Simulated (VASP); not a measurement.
Wanted: the native input for a VASP 6.6.1 run.

```yaml
Task: single point
Functional: r2SCAN
Potentials_or_basis: VASP PAW PBE potentials, release 64 (Ca_sv)
Cutoff: 520 eV
k_mesh: 16 × 16 × 16
Occupations: gaussian, width 0.15 eV
Spin: no spin polarisation
Dipole_correction: no
Further_INCAR_settings: ALGO = Normal; EDIFF = 1e-07; NBANDS = 11
```

Crystal: Ca.

```xyz
1
Lattice="-2.2400 2.2400 2.2064 2.2400 -2.2400 2.2064 2.2400 2.2400 -2.2064" Properties=species:S:1:pos:R:3 pbc="T T T"
Ca    0.0000    0.0000    0.0000
```

This cell differs from its parent crystal: strain +0.000 along x and y, -0.015 along z.

These files were run (other wordings do the same):

POSCAR

```
Ca
1.0
   -2.2400000000      2.2400000000      2.2064000000
    2.2400000000     -2.2400000000      2.2064000000
    2.2400000000      2.2400000000     -2.2064000000
Ca
1
Direct
    0.0000000000      0.0000000000      0.0000000000
```

INCAR.step1

```
ALGO = Normal
EDIFF = 1E-4
ENCUT = 520
GGA = PE
ISMEAR = 0
LASPH = True
LCHARG = False
LREAL = False
LWAVE = True
NBANDS = 11
NELM = 80
PREC = Accurate
SIGMA = 0.15
```

INCAR.step2

```
ALGO = Normal
EDIFF = 1E-7
ENCUT = 520
ISIF = 2
ISMEAR = 0
ISTART = 1
LASPH = True
LCHARG = False
LMIXTAU = True
LREAL = False
LWAVE = False
METAGGA = R2SCAN
NBANDS = 11
NELM = 80
PREC = Accurate
SIGMA = 0.15
```

KPOINTS

```
k-points
0
Gamma
  16 16 16
```

Potentials or basis: VASP PAW PBE potentials, release 64 (Ca_sv).

Launch:

```sh
$ cat potpaw_PBE.64/Ca_sv/POTCAR > POTCAR
$ cp INCAR.step1 INCAR
$ mpirun -np 1 vasp_std > vasp.out
$ cp INCAR.step2 INCAR
$ mpirun -np 1 vasp_std > vasp.out
```

It gave:

```
Pressure               : -0.3 GPa
Band gap on the k mesh : zero (bands 5 and 6 overlap by 0.59 eV)
```

Caveat: the cell differs from its parent crystal (strain +0.000 along x and y, -0.015 along z); the PAW data sets were made with another functional, which shifts forces and pressure a little.

Wall time 15 min on 1 thread of AMD EPYC 7R43 64-Core Processor (Zen 3), with other jobs on the host, peak memory 0.27 GiB.
